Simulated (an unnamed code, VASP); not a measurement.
Two plane-wave programs on Cr

Contents of INCAR:

```
SYSTEM = Cr
  PREC = Accurate
  ENCUT = 520
  EDIFF = 1E-6
  ISMEAR = -1
  SIGMA = 0.05
  LREAL = .FALSE.
  LASPH = .TRUE.
  NELM = 150
  ALGO = Normal
  ISIF = 2
  LWAVE = .FALSE.
  LCHARG = .FALSE.
  ISPIN = 2
  MAGMOM = 3 3
  LORBIT = 11
  LMAXMIX = 4
  GGA = PS
  NBANDS = 23
```

KPOINTS

```
Automatic mesh
0
G
  9 9 5
  0 0 0
```

Contents of POSCAR:

```
Cr
1.0
    2.7140000000      0.0542800000      0.0000000000
   -1.3099921411      2.3232529459      0.0000000000
    0.0000000000      0.0000000000      4.4100000000
Cr
2
Direct
    0.6666666667      0.3333333333      0.7500000000
    0.3333333333      0.6666666667      0.2500000000
```

File input.yaml:

```yaml
crystal:
  lattice:
    - [2.714, 0.05428, 0.0]
    - [-1.3099921411, 2.3232529459, 0.0]
    - [0.0, 0.0, 4.41]
  atoms:
    - { symbol: Cr, position: [0.6666666667, 0.3333333333, 0.75], spin: 3.0 }
    - { symbol: Cr, position: [0.3333333333, 0.6666666667, 0.25], spin: 3.0 }
hamiltonian:
  xc: pbesol
  pseudopotentials: { kind: paw }
magnetization:
  spin_polarized: true
kpoints:
  mp_grid: { grid: [9, 9, 5] }
scf:
  occupations: { method: fermi_dirac, width: 0.05 }
output:
  forces: true
  stress: true
  eigenvalues: true
  write_density: true
  write_potential: true
  elf: true
  volumetric_format: npy
```

Alike in both runs: task single point; functional PBEsol; k mesh 9 × 9 × 5; occupations fermi-dirac, width 0.05 eV; collinear spin.

```csv
,VASP,unnamed code
version,VASP 6.6.1,unnamed code
potentials or method,"VASP PAW PBE potentials, release 64 (Cr_pv)",unnamed-code PAW
plane-wave cutoff (eV),520,420
valence electrons in the cell,24,28
```

The unnamed code gave:

```
gap on the k mesh at the Fermi level (eV)                     : none
rms of the force components (eV/Å)                            : 0.053
net moment per atom (μB)                                      : 0.60
size of the moment on the site where the two differ most (μB) : 0.54
```

What did VASP give for the same quantities?

gap on the k mesh at the Fermi level (eV): none; rms of the force components (eV/Å): 0.051; net moment per atom (μB): 0.63; size of the moment on the site where the two differ most (μB): 0.59.

VASP's potentials were made for PBE, not for PBEsol. Site moments also hang on the region over which each program counts them. Atom by atom the forces differ by 0.002 eV/Å (rms over components). A gap of «none» marks a metal or a gap that the smearing closes. VASP's potentials hold 24 valence electrons a cell and the unnamed code's 28, so a difference there can come from the potentials and not from the codes.

Noted on the unnamed code's run: the cell as given lies far from equilibrium.

Time and hardware:

- unnamed code: 7.8 s of wall time on 2 threads of an Arm Neoverse V1, started by `dft run input.yaml --threads 2 --pin off --max-ram 5632MiB --backend cpu --events-out ev --progress --plain --runs-dir out`.

Each run was timed once on a host shared with other jobs, which can slow it. A run may also have computed things that aren't shown. The unnamed code was a development build. These times show the scale of the cost.
